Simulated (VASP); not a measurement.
The system is Hf.

```xyz
1
Lattice="-1.7736 1.7736 1.7736 1.7736 -1.7736 1.7736 1.7736 1.7736 -1.7736" Properties=species:S:1:pos:R:3 pbc="T T T"
Hf    0.0000    0.0000    0.0000
```

Base run:

| Item | Value |
| --- | --- |
| Program | VASP 6.6.1 |
| Functional | PBE |
| Potentials or basis | VASP PAW PBE potentials, release 64 (Hf_pv) |
| Cutoff | 520 eV |
| k mesh | 16 × 16 × 16 |
| Occupations | methfessel-paxton, width 0.15 eV |
| Spin | no spin polarisation |

Its results: band gap on the k mesh zero (band 5 reaches 6.13 eV, above the bottom of band 6 at 3.85 eV); pressure -0.6 GPa.

Problem. The run is repeated on the same cell with these changes: occupations from methfessel-paxton, width 0.15 eV to fermi-dirac, width 0.15 eV. What comes out?

Solution. Band gap on the k mesh zero (band 5 reaches 6.12 eV, above the bottom of band 6 at 3.85 eV); pressure 0.2 GPa.

Caveats: spin-orbit coupling is left out, which moves the levels of the heavy elements.

Run times: of two timed runs behind this (PBE single point), the shorter needed 34 s of wall time and the longer 35 s, on one MPI rank of Intel Xeon 6975P-C. Launch command: `mpirun -np 1 vasp_std > vasp.out`. The hosts were shared with other jobs.
